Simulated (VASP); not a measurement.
# SnO2 (Pbcn) in VASP: single point with r2SCAN

Aim: the single point of SnO2 with r2SCAN.

Program: VASP 6.6.1. These are calculated values, not measurements. Logs are shortened: lines on timing, memory, paths and dates and some standing lists are left out, and cuts for length are marked.

## (1) The cell of the first run

Symmetry: Pbcn, No. 60, orthorhombic system. The conventional cell has a = 4.731 Å, b = 5.745 Å, c = 5.238 Å, α = 90.00°, β = 90.00°, γ = 90.00°. Within 2.7 Å of Sn (site symmetry 2) lie 6 O at 2.03 to 2.11 Å. Within 2.7 Å of O (site symmetry 1) lie 3 Sn at 2.03 to 2.11 Å and 1 O at 2.63 Å.

## (2) Single point, r2SCAN

File POSCAR:

```
SnO2
1.0
    5.2206348477      0.0000000000      0.4237042243
    0.0000000000      4.7307308807      0.0000000000
   -0.4647681276      0.0000000000      5.7264421020
Sn O
4 8
Direct
    0.2499998675      0.5000003546      0.6651216976
    0.7500001325      1.0000003546      0.8348783024
    0.7500001325      0.4999996454      0.3348783024
    0.2499998675     -0.0000003546      0.1651216976
    0.4210818203      0.7701766283      0.8923533852
    0.5789181797      0.2701766283      0.6076466148
    0.5789181797      0.2298233717      0.1076466148
    0.4210818203      0.7298233717      0.3923533852
    0.0789189660      0.2701765317      0.3923530600
    0.9210810340      0.7701765317      0.1076469400
    0.9210810340      0.7298234683      0.6076469400
    0.0789189660      0.2298234683      0.8923530600
```

File INCAR.step1:

```
  PREC = Accurate
  ENCUT = 520
  ISMEAR = 0
  SIGMA = 0.01
  LREAL = F
  LASPH = T
  NELM = 60
  NBANDS = 64
  GGA = PE
  ALGO = Normal
  EDIFF = 1E-4
  LWAVE = T
  LCHARG = F
```

File INCAR.step2:

```
  PREC = Accurate
  ENCUT = 520
  EDIFF = 1E-7
  ISMEAR = 0
  SIGMA = 0.01
  LREAL = F
  LASPH = T
  NELM = 60
  ALGO = Normal
  ISIF = 2
  LWAVE = F
  LCHARG = F
  METAGGA = R2SCAN
  LMIXTAU = T
  NBANDS = 64
  ISTART = 1
```

File KPOINTS:

```
Automatic mesh
0
Gamma
  6 6 4
```

Potentials or basis: VASP PAW PBE potentials, release 64 (Sn_d, O).

The run is started by

```bash
cat potpaw_PBE.64/Sn_d/POTCAR potpaw_PBE.64/O/POTCAR > POTCAR
cp INCAR.step1 INCAR
mpirun -np 1 vasp_std > vasp.out
cp INCAR.step2 INCAR
mpirun -np 1 vasp_std > vasp.out
```

OUTCAR:

```text
PREC = Accurate
   ENCUT = 520
   EDIFF = 1E-7
   ISMEAR = 0
   LREAL = F
   LASPH = T
   NELM = 60
   ISIF = 2
   METAGGA = R2SCAN
   ISTART = 1

 ion  position               nearest neighbor table
   1  0.250  0.500  0.665-   5 2.03  12 2.03  11 2.06   6 2.06   9 2.11   8 2.11   3 3.23   3 3.23
                             2 3.66   2 3.66   2 3.66   2 3.66   4 3.72   4 3.72   4 3.72   4 3.72
   2  0.750  0.000  0.835-   6 2.03  11 2.03  12 2.06   5 2.06  10 2.11   7 2.11   4 3.23   4 3.23
                             1 3.66   1 3.66   1 3.66   1 3.66   3 3.72   3 3.72   3 3.72   3 3.72
   3  0.750  0.500  0.335-   7 2.03  10 2.03   9 2.06   8 2.06  11 2.11   6 2.11   1 3.23   1 3.23
                             4 3.66   4 3.66   4 3.66   4 3.66   2 3.72   2 3.72   2 3.72   2 3.72
   4  0.250  1.000  0.165-   8 2.03   9 2.03  10 2.06   7 2.06  12 2.11   5 2.11   2 3.23   2 3.23
                             3 3.66   3 3.66   3 3.66   3 3.66   1 3.72   1 3.72   1 3.72   1 3.72
   5  0.421  0.770  0.892-   1 2.03   2 2.06   4 2.11
   6  0.579  0.270  0.608-   2 2.03   1 2.06   3 2.11
   7  0.579  0.230  0.108-   3 2.03   4 2.06   2 2.11
   8  0.421  0.730  0.392-   4 2.03   3 2.06   1 2.11
   9  0.079  0.270  0.392-   4 2.03   3 2.06   1 2.11
  10  0.921  0.770  0.108-   3 2.03   4 2.06   2 2.11
  11  0.921  0.730  0.608-   2 2.03   1 2.06   3 2.11
  12  0.079  0.230  0.892-   1 2.03   2 2.06   4 2.11

  LATTYP: Found a simple orthorhombic cell.
 ALAT       =     4.7307308807
 B/A-ratio  =     1.1071863049
 C/A-ratio  =     1.2144575519

  Lattice vectors:

 A1 = (   0.0000000000,  -4.7307308807,   0.0000000000)
 A2 = (   5.2206348477,   0.0000000000,   0.4237042243)
 A3 = (  -0.4647681276,   0.0000000000,   5.7264421020)

Analysis of symmetry for initial positions (statically):
=====================================================================
 Subroutine PRICEL returns:
 Original cell was already a primitive cell.

 Routine SETGRP: Setting up the symmetry group for a
 simple orthorhombic supercell.

 Subroutine GETGRP returns: Found  8 space group operations
 (whereof  2 operations were pure point group operations)
 out of a pool of  8 trial point group operations.

The static configuration has the point symmetry S_2 .
 The point group associated with its full space group is D_2h.

Analysis of symmetry for dynamics (positions and initial velocities):
=====================================================================
 Subroutine PRICEL returns:
[... 137 lines left out ...]
   ISYM   =      2    0-nonsym 1-usesym 2-fastsym
   POTIM  = 0.5000    time-step for ionic-motion
   TEBEG  =    0.0;   TEEND  =   0.0 temperature during run
   PSTRESS=    0.0 pullay stress
   NELECT =     104.0000    total number of electrons
   NUPDOWN=      -1.0000    fix difference up-down
   EMIN   =  10.00;   EMAX   =-10.00  energy-range for DOS
   EFERMI =   0.00;   METHOD = LEGACY
   ISMEAR =     0;   SIGMA  =   0.01  broadening in eV -4-tet -1-fermi 0-gaus
   EFERMI_NEDOS =   21; number of points for ismear=-14 and -15
   IALGO  =     38    algorithm
   IMIX   =      4    mixing-type and parameters
     AMIX     =   0.40;   BMIX     =  1.00
     AMIX_MAG =   1.60;   BMIX_MAG =  1.00
  volume/ion in A,a.u.               =      11.86        80.06
  Fermi-wavevector in a.u.,A,eV,Ry     =   1.474427  2.786264 29.578192  2.173936
  Thomas-Fermi vector in A             =   2.589200
   LORBIT       =      0    0 simple, 1 ext, 2 COOP (PROOUT), +10 PAW based schemes
   METAGGA = R2SCAN    functional components
   LHFCALC =     F    Hartree Fock is set to
   AEXX    =    0.0000 exact exchange contribution
   IVDW    =     0    specifies the selected vdW correction
   LEPSILON=     F    determine dielectric tensor
   LRPA    =     F    only Hartree local field effects (RPA)
 non-spin polarized calculation
 Gauss-broadening in eV      SIGMA  =   0.01
  energy-cutoff  :      520.00
  volume of cell :      142.36
 maximum number of plane-waves:      3878
 NGX is ok and might be reduce to    40

 number of electron     103.9999981 magnetization

 Free energy of the ion-electron system (eV)
  ---------------------------------------------------
  ext. energy  EPLUGINS =         0.00000000
  ---------------------------------------------------
  free energy    TOTEN  =      -169.05630236 eV

  energy without entropy =     -169.05630236  energy(sigma->0) =     -169.05630236

 E-fermi :   5.5224     XC(G=0): -12.1109

 val. band max:        5.4628946778   @ k =   0.0000   0.3333   0.0000
 cond. band min:       7.5668212422   @ k =   0.0000   0.0000   0.0000
 fundamental gap:      2.1039265643
 Fermi energy:         5.5224015151

 k-point     1 :       0.0000    0.0000    0.0000
  band No.  band energies     occupation
      1     -15.8426      2.00000
      2     -15.6746      2.00000
      3     -15.5862      2.00000
      4     -15.2540      2.00000
      5     -15.0919      2.00000
      6     -14.8373      2.00000
[... 1597 lines left out ...]
     63      18.0250      0.00000
     64      18.0329      0.00000

 [... further k-points ...]
[... 5 lines left out ...]
  --------------------------------------------------------------------------------------
  -------------------------------------------------------------------------------------
  Total        1.1633044      0.9482315      0.9101825     -0.0000000      0.0000000      0.0206774
  in kB       13.0923067     10.6717883     10.2435690     -0.0000000      0.0000000      0.2327121
  external PRESSURE =      11.3358880 kB  Pullay stress =       0.0000000 kB

 VOLUME and BASIS-vectors are now :
 -----------------------------------------------------------------------------
  energy-cutoff  :      520.00
  volume of cell :      142.36
      direct lattice vectors                 reciprocal lattice vectors
     5.220634848  0.000000000  0.423704224     0.190294109  0.000000000  0.015444605
     0.000000000  4.730730881  0.000000000     0.000000000  0.211383827  0.000000000
    -0.464768128  0.000000000  5.726442102    -0.014080020  0.000000000  0.173485742

 POSITION                                       TOTAL-FORCE (eV/Angst)
 -----------------------------------------------------------------------------------
      0.99603      2.36537      3.91471        -0.001522      0.000000      0.018748
      3.52745      0.00000      5.09866         0.001522      0.000000     -0.018748
      3.75984      2.36536      2.23544         0.001522      0.000000     -0.018748
      1.22841      4.73073      1.05149        -0.001522      0.000000      0.018748
      1.78358      3.64350      5.28842        -0.005271     -0.018933      0.007899
      2.73991      1.27813      3.72494         0.005271     -0.018933     -0.007899
      2.97229      1.08723      0.86172         0.005271      0.018933     -0.007899
      2.01596      3.45260      2.42520        -0.005271      0.018933      0.007899
      0.22965      1.27813      2.28023         0.003928     -0.018933      0.008646
      4.75860      3.64350      1.00670        -0.003928     -0.018933     -0.008646
      4.52621      3.45260      3.86992        -0.003928      0.018933     -0.008646
     -0.00273      1.08723      5.14345         0.003928      0.018933      0.008646
 -----------------------------------------------------------------------------------
    total drift:                                0.001985      0.009914     -0.000885

  FREE ENERGIE OF THE ION-ELECTRON SYSTEM (eV)
  ---------------------------------------------------
  free  energy   TOTEN  =      -169.0563023572 eV

  energy  without entropy=     -169.0563023572  energy(sigma->0) =     -169.05630236
```

It took 38 min on 1 thread of Oxide Virtual Turin-like, shared host; peak memory 0.44 GiB.

What came out:

```
Free energy            : -169.0563 eV
Pressure               : 1.1 GPa
Largest force          : 0.021 eV/Å
Band gap on the k mesh : 2.10 eV (least direct gap 2.11 eV)
```

Forces in eV/Å, atoms in the order of the input:
```
Sn  -0.002  0.000  0.019
Sn   0.002  0.000 -0.019
Sn   0.002  0.000 -0.019
Sn  -0.002  0.000  0.019
O   -0.005 -0.019  0.008
O    0.005 -0.019 -0.008
O    0.005  0.019 -0.008
O   -0.005  0.019  0.008
O    0.004 -0.019  0.009
O   -0.004 -0.019 -0.009
O   -0.004  0.019 -0.009
O    0.004  0.019  0.009
```

Stress tensor (GPa, compression positive):
```
1.31 0.00 0.02
0.00 1.07 0.00
0.02 0.00 1.02
```

Levels at points of the mesh, in eV from the valence-band top:
```tsv
k point	band 49	band 50	band 51	band 52	band 53	band 54	band 55	band 56
(0.00, 0.00, 0.00)	-0.57	-0.14	-0.12	-0.01	2.10	7.01	7.12	7.68
(0.50, 0.00, 0.00)	-0.23	-0.23	-0.16	-0.16	5.22	5.22	7.06	7.06
(0.00, 0.50, 0.00)	-0.28	-0.28	-0.05	-0.05	5.32	5.32	6.11	6.11
(0.50, 0.50, 0.00)	-0.24	-0.24	-0.24	-0.24	5.80	5.80	5.80	5.80
(0.00, 0.00, 0.50)	-0.87	-0.87	-0.09	-0.09	4.81	4.81	7.81	7.81
(0.50, 0.00, 0.50)	-0.31	-0.31	-0.31	-0.31	6.36	6.36	6.36	6.36
(0.00, 0.50, 0.50)	-0.55	-0.55	-0.19	-0.19	5.79	5.79	6.92	6.92
(0.50, 0.50, 0.50)	-0.37	-0.37	-0.37	-0.37	6.26	6.26	6.26	6.26
```

Caveat: the PAW data sets were made with another functional, which shifts forces and pressure a little; spin-orbit coupling is left out, which moves the levels of the heavy elements. A k mesh can miss the band edges.
